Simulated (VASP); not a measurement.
# InSb (Fm-3m) in VASP: a series of runs, part 2 of 2

VASP 6.6.1. Earlier steps stand in the parts before.

## (3) Single point, LDA

This run uses another cell than the first one, of 26.72 Å³/atom.

Input file INCAR:

```
SYSTEM = InSb
ALGO = Normal
EDIFF = 1E-6
ENCUT = 500
GGA = CA
GGA_COMPAT = .FALSE.
ISIF = 2
ISMEAR = 0
LASPH = .TRUE.
LCHARG = .FALSE.
LREAL = .FALSE.
LWAVE = .FALSE.
NBANDS = 16
NELM = 120
PREC = Accurate
SIGMA = 0.1
```

Input file KPOINTS:

```
k-points
0
G
  12 12 12
  0 0 0
```

Input file POSCAR:

```
InSb
1.0
    0.0000000000      2.9896204783      2.9896204783
    2.9896204783      0.0000000000      2.9896204783
    2.9896204783      2.9896204783      0.0000000000
In Sb
1 1
Direct
    0.0000000000      0.0000000000      0.0000000000
    0.5000000000      0.5000000000      0.5000000000
```

Potentials or basis: VASP PAW LDA potentials, release 64 (In_d, Sb).

Started as:

```bash
cat potpaw_LDA.64/In_d/POTCAR potpaw_LDA.64/Sb/POTCAR > POTCAR
mpirun -np 1 vasp_std > vasp.out
```

Wall time 30 s (1 thread of Intel Xeon 8259CL, shared host); peak memory 0.19 GiB.

It converged, with:

- Free energy: -8.0606 eV
- Pressure: 0.2 GPa
- Band gap on the k mesh: zero (bands 9 and 10 overlap by 3.00 eV)

Levels at points of the mesh, in eV from the Fermi level:
```
           k point  band 7  band 8  band 9  band 10  band 11  band 12
(0.00, 0.00, 0.00)   -0.04   -0.04   -0.04    -0.01     6.27     6.27
(0.50, 0.00, 0.00)   -6.78    0.43    0.43     2.29     2.47     2.47
(0.50, 0.50, 0.00)   -4.80   -3.35   -2.30    -2.30     3.19     8.72
```

Caveat: spin-orbit coupling is left out, which moves the levels of the heavy elements.

## (4) Relaxation of cell and atoms, LDA

Input file INCAR:

```
SYSTEM = InSb
ALGO = Normal
EDIFF = 1E-7
EDIFFG = -0.002
ENCUT = 500
GGA_COMPAT = .FALSE.
IBRION = 2
ISIF = 3
ISMEAR = 0
LASPH = .TRUE.
LCHARG = .FALSE.
LREAL = .FALSE.
LWAVE = .FALSE.
NELM = 120
NELMIN = 4
NSW = 100
PREC = Accurate
SIGMA = 0.1
```

KPOINTS is that of step 3.

Input file POSCAR:

```
InSb
1.0
    0.0000000000      3.0735130000      3.0735130000
    3.0735130000      0.0000000000      3.0735130000
    3.0735130000      3.0735130000      0.0000000000
In Sb
1 1
Direct
    0.0000000000      0.0000000000      0.0000000000
    0.5000000000      0.5000000000      0.5000000000
```

Potentials or basis: VASP PAW LDA potentials, release 64 (In_d, Sb).

Started as:

```bash
cat potpaw_LDA.64/In_d/POTCAR potpaw_LDA.64/Sb/POTCAR > POTCAR
mpirun -np 1 vasp_std > vasp.out
```

OUTCAR:

```text
SYSTEM = InSb
   EDIFF = 1E-7
   EDIFFG = -0.002
   ENCUT = 500
   IBRION = 2
   ISIF = 3
   ISMEAR = 0
   LASPH = .TRUE.
   LREAL = .FALSE.
   NELM = 120
   NELMIN = 4
   NSW = 100
   PREC = Accurate

 ion  position               nearest neighbor table
   1  0.000  0.000  0.000-   2 3.07   2 3.07   2 3.07   2 3.07   2 3.07   2 3.07
   2  0.500  0.500  0.500-   1 3.07   1 3.07   1 3.07   1 3.07   1 3.07   1 3.07

  LATTYP: Found a face centered cubic cell.
 ALAT       =     6.1470260000

  Lattice vectors:

 A1 = (   0.0000000000,   3.0735130000,   3.0735130000)
 A2 = (   3.0735130000,   0.0000000000,   3.0735130000)
 A3 = (   3.0735130000,   3.0735130000,   0.0000000000)

Analysis of symmetry for initial positions (statically):
=====================================================================
 Subroutine PRICEL returns:
 Original cell was already a primitive cell.

[... 189 lines left out ...]
      9       6.3135      1.23965
     10       6.3135      1.23964
     11      12.3069      0.00000
     12      12.3069      0.00000
     13      12.3070      0.00000
[... 439 lines left out ...]
--------------------------------------- Ionic step        3  -------------------------------------------

 number of electron      18.0000000 magnetization

 Free energy of the ion-electron system (eV)
  ---------------------------------------------------
  ext. energy  EPLUGINS =         0.00000000
  ---------------------------------------------------
  free energy    TOTEN  =        -8.06167981 eV

  energy without entropy =       -8.05376307  energy(sigma->0) =       -8.05772144

 E-fermi :   7.3089     XC(G=0): -10.2957

 val. band max:        7.3082721468   @ k =   0.3333   0.0833   0.0000
 cond. band min:       7.3171775362   @ k =   0.1667   0.0000   0.0000
 fundamental gap:      0.0089053894
 Fermi energy:         7.3088588062

 k-point     1 :       0.0000    0.0000    0.0000
  band No.  band energies     occupation
      1      -7.0924      2.00000
      2      -7.0924      2.00000
      3      -7.0556      2.00000
      4      -7.0556      2.00000
      5      -7.0556      2.00000
      6      -4.1282      2.00000
      7       7.2680      1.43627
      8       7.2680      1.43627
      9       7.2680      1.43627
     10       7.2780      1.33708
     11      13.5741      0.00000
     12      13.5761      0.00000
     13      13.6006      0.00000
[... 397 lines left out ...]
  FREE ENERGIE OF THE ION-ELECTRON SYSTEM (eV)
  ---------------------------------------------------
  free  energy   TOTEN  =        -8.0616798082 eV

  energy  without entropy=       -8.0537630706  energy(sigma->0) =       -8.05772144

 reached required accuracy - stopping structural energy minimisation
```

OSZICAR:

```text
N       E                     dE             d eps       ncg     rms          rms(c)
DAV:   1     0.107836845646E+03    0.10784E+03   -0.80023E+03  1872   0.139E+03
DAV:   2    -0.102355969121E+01   -0.10886E+03   -0.10650E+03  1982   0.312E+02
DAV:   3    -0.787360008129E+01   -0.68500E+01   -0.66621E+01  2400   0.844E+01
[... 26 lines left out ...]
DAV:   5    -0.806171447982E+01    0.27210E-03   -0.20668E-04  2472   0.141E-01    0.108E-01
DAV:   6    -0.806168021187E+01    0.34268E-04   -0.61267E-05  2306   0.911E-02    0.144E-02
DAV:   7    -0.806167995486E+01    0.25701E-06   -0.40758E-06  2436   0.347E-02    0.774E-03
DAV:   8    -0.806167981122E+01    0.14365E-06   -0.51148E-07  2097   0.130E-02    0.283E-03
DAV:   9    -0.806167980819E+01    0.30254E-08   -0.42558E-08  1071   0.288E-03
   3 F= -.80616798E+01 E0= -.80577214E+01  d E =-.615140E-01
```

CONTCAR:

```text
InSb
   1.00000000000000
    -0.0000000000000000    2.9917508473771059    2.9917508473771059
     2.9917508473771059    0.0000000000000000    2.9917508473771059
     2.9917508473771059    2.9917508473771059    0.0000000000000000
  In              Sb
     1     1
Direct
     0.0000000000000000    0.0000000000000000    0.0000000000000000
     0.5000000000000000    0.5000000000000000    0.5000000000000000

  0.00000000E+00  0.00000000E+00  0.00000000E+00
  0.00000000E+00  0.00000000E+00  0.00000000E+00
```

Run time: 76 s. Hardware: 1 thread of Intel Xeon 8259CL, shared host; peak memory 0.21 GiB.

What came out:

```
Free energy                           : -8.0617 eV
Relaxed volume                        : 26.78 Å³/atom
Relaxed cell                          : a = 4.231 Å, b = 4.231 Å, c = 4.231 Å, α = 60.00°, β = 60.00°, γ = 60.00°
Space group after relaxing (to 0.1 Å) : Fm-3m (No. 225)
Energy gained by relaxing             : 30.8 meV/atom
Ionic steps                           : 3
Pressure after relaxing               : 0.0 GPa
Band gap on the k mesh                : zero (bands 9 and 10 overlap by 2.99 eV)
```

Step by step:
```tsv
step	energy change (eV)	largest force (eV/Å)	pressure (GPa)	volume (Å³)
1	0.0000	0.0000	-4.05	58.07
2	-0.0538	0.0000	1.77	52.12
3	-0.0615	0.0000	0.00	53.56
```

Final structure:
```xyz
2
Lattice="0.0000 2.9918 2.9918 2.9918 0.0000 2.9918 2.9918 2.9918 0.0000" Properties=species:S:1:pos:R:3 pbc="T T T"
In    0.0000    0.0000    0.0000
Sb    2.9918    2.9918    2.9918
```

Caveat: spin-orbit coupling is left out, which moves the levels of the heavy elements.

## (5) Overview

| task | cell | k mesh | gap on the mesh (eV) | pressure (GPa) |
| --- | --- | --- | --- | --- |
| single point | a = 4.347 Å, angles 60.0°, 2 atoms | 6 × 6 × 6 | none | -4.1 |
| single point | a = 4.228 Å, angles 60.0°, 2 atoms | 12 × 12 × 12 | none | 0.2 |
| relaxation of cell and atoms | relaxed from a = 4.347 Å, angles 60.0°, 2 atoms | 12 × 12 × 12 | none | 0.0 |

Alike in all rows: level LDA; potentials or basis VASP PAW LDA potentials, release 64 (In_d, Sb); no spin polarisation; cutoff (eV) 500; smearing gaussian 0.1 eV.

Caveats: spin-orbit coupling is left out, which moves the levels of the heavy elements; the cell stands under tension (at least some runs).

Total energies depend on the potentials used, so only differences within one code and one set of settings carry meaning.

The gap in the log of VASP goes by the Fermi energy; the results here count the filled bands.